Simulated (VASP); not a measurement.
# Hg2F3 (R-3c) in VASP: a series of runs, part 2 of 2

VASP 6.6.1. Earlier steps stand in the parts before.

## 5. Single point, r2SCAN

Input file POSCAR:

```
Hg2F3
1.0
    2.8435880000      4.9252370000      0.0000000000
   -2.8435880000      4.9252370000      0.0000000000
    0.0000000000     -3.2834920000      5.0131210000
Hg F
4 6
Direct
    0.3573100000      0.3573100000      0.0719300000
    0.1426900000      0.1426900000      0.4280700000
    0.6426900000      0.6426900000      0.9280700000
    0.8573100000      0.8573100000      0.5719300000
    0.5480000000      0.9520000000      0.7500000000
    0.2500000000      0.5480000000      0.7500000000
    0.9520000000      0.2500000000      0.7500000000
    0.4520000000      0.0480000000      0.2500000000
    0.7500000000      0.4520000000      0.2500000000
    0.0480000000      0.7500000000      0.2500000000
```

Input file INCAR.step1:

```
PREC = Accurate
ENCUT = 520
ISMEAR = -1
SIGMA = 0.1
LREAL = F
LASPH = T
NELM = 80
NBANDS = 56
GGA = PE
ALGO = Normal
EDIFF = 1E-4
LWAVE = T
LCHARG = F
```

Input file INCAR.step2:

```
PREC = Accurate
ENCUT = 520
EDIFF = 1E-6
ISMEAR = -1
SIGMA = 0.1
LREAL = F
LASPH = T
NELM = 80
ALGO = Normal
ISIF = 2
LWAVE = F
LCHARG = F
METAGGA = R2SCAN
LMIXTAU = T
NBANDS = 56
ISTART = 1
```

Input file KPOINTS:

```
Automatic mesh
0
Gamma
  5 5 5
```

Potentials or basis: VASP PAW PBE potentials, release 64 (Hg, F).

The run is started by

```
$ cat potpaw_PBE.64/Hg/POTCAR potpaw_PBE.64/F/POTCAR > POTCAR
$ cp INCAR.step1 INCAR
$ mpirun -np 1 vasp_std > vasp.out
$ cp INCAR.step2 INCAR
$ mpirun -np 1 vasp_std > vasp.out
```

OUTCAR:

```text
PREC = Accurate
   ENCUT = 520
   EDIFF = 1E-6
   ISMEAR = -1
   LREAL = F
   LASPH = T
   NELM = 80
   ISIF = 2
   METAGGA = R2SCAN
   ISTART = 1

 ion  position               nearest neighbor table
   1  0.357  0.357  0.072-   9 2.19   8 2.19  10 2.19   7 2.34   6 2.34   5 2.34   2 3.23   3 3.36
                             3 3.36   3 3.36   2 3.74   2 3.74   2 3.74
   2  0.143  0.143  0.428-  10 2.19   8 2.19   9 2.19   6 2.34   7 2.34   5 2.34   1 3.23   4 3.36
                             4 3.36   4 3.36   1 3.74   1 3.74   1 3.74
   3  0.643  0.643  0.928-   6 2.19   5 2.19   7 2.19  10 2.34   9 2.34   8 2.34   4 3.23   1 3.36
                             1 3.36   1 3.36   4 3.74   4 3.74   4 3.74
   4  0.857  0.857  0.572-   7 2.19   5 2.19   6 2.19   9 2.34  10 2.34   8 2.34   3 3.23   2 3.36
                             2 3.36   2 3.36   3 3.74   3 3.74   3 3.74
   5  0.548  0.952  0.750-   3 2.19   4 2.19   1 2.34   2 2.34
   6  0.250  0.548  0.750-   3 2.19   4 2.19   2 2.34   1 2.34
   7  0.952  0.250  0.750-   4 2.19   3 2.19   1 2.34   2 2.34
   8  0.452  0.048  0.250-   1 2.19   2 2.19   3 2.34   4 2.34
   9  0.750  0.452  0.250-   1 2.19   2 2.19   4 2.34   3 2.34
  10  0.048  0.750  0.250-   2 2.19   1 2.19   3 2.34   4 2.34

  LATTYP: Found a trigonal (rhomboedric) cell.
 ALAT       =     5.9927207109
 COS(alpha) =     0.5496861906

  Lattice vectors:

 A1 = (   2.8435880000,   1.6417450000,   5.0131210000)
 A2 = (  -2.8435880000,   1.6417450000,   5.0131210000)
 A3 = (   0.0000000000,  -3.2834920000,   5.0131210000)

Analysis of symmetry for initial positions (statically):
=====================================================================
 Subroutine PRICEL returns:
 Original cell was already a primitive cell.

 Routine SETGRP: Setting up the symmetry group for a
 trigonal (rhombohedral) supercell.

 Subroutine GETGRP returns: Found 12 space group operations
 (whereof  6 operations were pure point group operations)
 out of a pool of 12 trial point group operations.

[... 152 lines left out ...]
   LHFCALC =     F    Hartree Fock is set to
   AEXX    =    0.0000 exact exchange contribution
   IVDW    =     0    specifies the selected vdW correction
   LEPSILON=     F    determine dielectric tensor
   LRPA    =     F    only Hartree local field effects (RPA)
 non-spin polarized calculation
  energy-cutoff  :      520.00
  volume of cell :      140.42
 maximum number of plane-waves:      3802
 NGX is ok and might be reduce to    42

 number of electron      89.9999949 magnetization

 Free energy of the ion-electron system (eV)
  ---------------------------------------------------
  ext. energy  EPLUGINS =         0.00000000
  ---------------------------------------------------
  free energy    TOTEN  =      -226.62159632 eV

  energy without entropy =     -226.58066549  energy(sigma->0) =     -226.60113090

 E-fermi :   3.4392     XC(G=0): -11.3419

 val. band max:        3.3742526097   @ k =   0.0000   0.0000   0.4000
 cond. band min:       3.5187710844   @ k =  -0.4000   0.2000  -0.0000
 fundamental gap:      0.1445184747
 Fermi energy:         3.4392450956

 k-point     1 :       0.0000    0.0000    0.0000
  band No.  band energies     occupation
      1     -23.6819      2.00000
      2     -23.2943      2.00000
      3     -23.2943      2.00000
      4     -23.2853      2.00000
      5     -23.2852      2.00000
      6     -23.2825      2.00000
[... 1110 lines left out ...]
     55      12.1485      0.00000
     56      12.8383      0.00000

------------------------ aborting loop because EDIFF is reached ----------------------------------------

  FORCE on cell =-STRESS in cart. coord.  units (eV):
  Direction    XX          YY          ZZ          XY          YZ          ZX
  --------------------------------------------------------------------------------------
  -------------------------------------------------------------------------------------
  Total       26.1223393     26.1223192     21.3112971      0.0000000     -0.0000028     -0.0000000
  in kB      298.0510521    298.0508231    243.1579516      0.0000000     -0.0000323     -0.0000000
  external PRESSURE =     279.7532756 kB  Pullay stress =       0.0000000 kB

 VOLUME and BASIS-vectors are now :
 -----------------------------------------------------------------------------
  energy-cutoff  :      520.00
  volume of cell :      140.42
      direct lattice vectors                 reciprocal lattice vectors
     2.843588000  4.925237000  0.000000000     0.175834193  0.101517957  0.066492191
    -2.843588000  4.925237000  0.000000000    -0.175834193  0.101517957  0.066492191
     0.000000000 -3.283492000  5.013121000     0.000000000  0.000000000  0.199476534

 POSITION                                       TOTAL-FORCE (eV/Angst)
 -----------------------------------------------------------------------------------
      0.00000      3.28349      0.36059        -0.000000     -0.000000      0.431209
      0.00000     -0.00000      2.14597        -0.000000      0.000000     -0.431209
      0.00000      3.28349      4.65253        -0.000000      0.000000     -0.431209
      0.00000      6.56698      2.86715        -0.000000     -0.000000      0.431209
     -1.14881      4.92524      3.75984        -0.262619      0.000000     -0.000000
     -0.84739      1.46772      3.75984         0.131310     -0.227435     -0.000000
      1.99620      3.45752      3.75984         0.131310      0.227435     -0.000000
      1.14881      1.64175      1.25328         0.262619     -0.000000     -0.000000
      0.84739      5.09926      1.25328        -0.131310      0.227435     -0.000000
     -1.99620      3.10947      1.25328        -0.131310     -0.227435     -0.000000
 -----------------------------------------------------------------------------------
    total drift:                                0.000000      0.000000      0.000000

  FREE ENERGIE OF THE ION-ELECTRON SYSTEM (eV)
  ---------------------------------------------------
  free  energy   TOTEN  =      -226.6215963166 eV

  energy  without entropy=     -226.5806654864  energy(sigma->0) =     -226.60113090
```

OSZICAR.step1:

```text
N       E                     dE             d eps       ncg     rms          rms(c)
DAV:   1     0.895202274305E+03    0.89520E+03   -0.50204E+04  2128   0.162E+03
DAV:   2     0.356278209172E+02   -0.85957E+03   -0.82689E+03  2280   0.443E+02
DAV:   3    -0.242017301096E+02   -0.59830E+02   -0.59271E+02  2488   0.125E+02
DAV:   4    -0.248391591807E+02   -0.63743E+00   -0.63685E+00  2280   0.134E+01
DAV:   5    -0.248425311624E+02   -0.33720E-02   -0.33716E-02  2368   0.930E-01    0.256E+01
DAV:   6    -0.201392516310E+02    0.47033E+01   -0.15573E+01  2912   0.330E+01    0.187E+01
DAV:   7    -0.201785609655E+02   -0.39309E-01   -0.19514E+00  2152   0.942E+00    0.112E+01
DAV:   8    -0.201477552873E+02    0.30806E-01   -0.34852E-01  2280   0.423E+00    0.111E+00
DAV:   9    -0.201245866042E+02    0.23169E-01   -0.76712E-02  3216   0.301E+00    0.195E-01
DAV:  10    -0.201260834391E+02   -0.14968E-02   -0.12622E-02  2200   0.608E-01    0.151E-01
DAV:  11    -0.201259954233E+02    0.88016E-04   -0.33854E-04  1872   0.195E-01
   1 F= -.20125995E+02 E0= -.20104631E+02  d E =-.427296E-01
```

Wall time 24 min (1 thread of Intel Xeon 8259CL, shared host); peak memory 0.34 GiB.

What came out:

| Property | Result |
| --- | --- |
| Free energy | -226.6216 eV |
| Pressure | 28.0 GPa |
| Largest force | 0.431 eV/Å |
| Band gap on the k mesh | zero (bands 45 and 46 overlap by 0.35 eV) |

Forces in eV/Å, atoms in the order of the input:
```
Hg   0.000  0.000  0.431
Hg   0.000  0.000 -0.431
Hg   0.000  0.000 -0.431
Hg   0.000  0.000  0.431
F   -0.263  0.000  0.000
F    0.131 -0.227  0.000
F    0.131  0.227  0.000
F    0.263  0.000  0.000
F   -0.131  0.227  0.000
F   -0.131 -0.227  0.000
```

Stress tensor (GPa, compression positive):
```
29.81  0.00  0.00
 0.00 29.81  0.00
 0.00  0.00 24.32
```

Levels at points of the mesh, in eV from the Fermi level:
| k point | band 43 | band 44 | band 45 | band 46 | band 47 | band 48 |
| --- | --- | --- | --- | --- | --- | --- |
| (0.00, 0.00, 0.00) | -3.68 | -3.68 | -3.68 | 1.79 | 2.14 | 2.39 |

Caveat: the stress differs along the axes, from 24 to 30 GPa; the PAW data sets were made with another functional, which shifts forces and pressure a little; spin-orbit coupling is left out, which moves the levels of the heavy elements.

## 6. Overview

```csv
k mesh,smearing,gap on the mesh (eV),pressure (GPa),largest force (eV/Å)
4 × 4 × 4,fermi-dirac 0.1 eV,none,27.8,0.42
4 × 4 × 4,tetrahedron,none,27.9,0.41
5 × 5 × 5,fermi-dirac 0.1 eV,none,28.0,0.43
```

Alike in all rows: task single point; level r2SCAN; potentials or basis VASP PAW PBE potentials, release 64 (Hg, F); no spin polarisation; cell as given; cutoff (eV) 520.

Caveats: the stress differs along the axes, from 24 to 30 GPa; the PAW data sets were made with another functional, which shifts forces and pressure a little; spin-orbit coupling is left out, which moves the levels of the heavy elements; tetrahedron occupations give inexact forces and stress in metals (at least some runs).

Total energies depend on the potentials used, so only differences within one code and one set of settings carry meaning.

The gap in the log of VASP goes by the Fermi energy; the results here count the filled bands.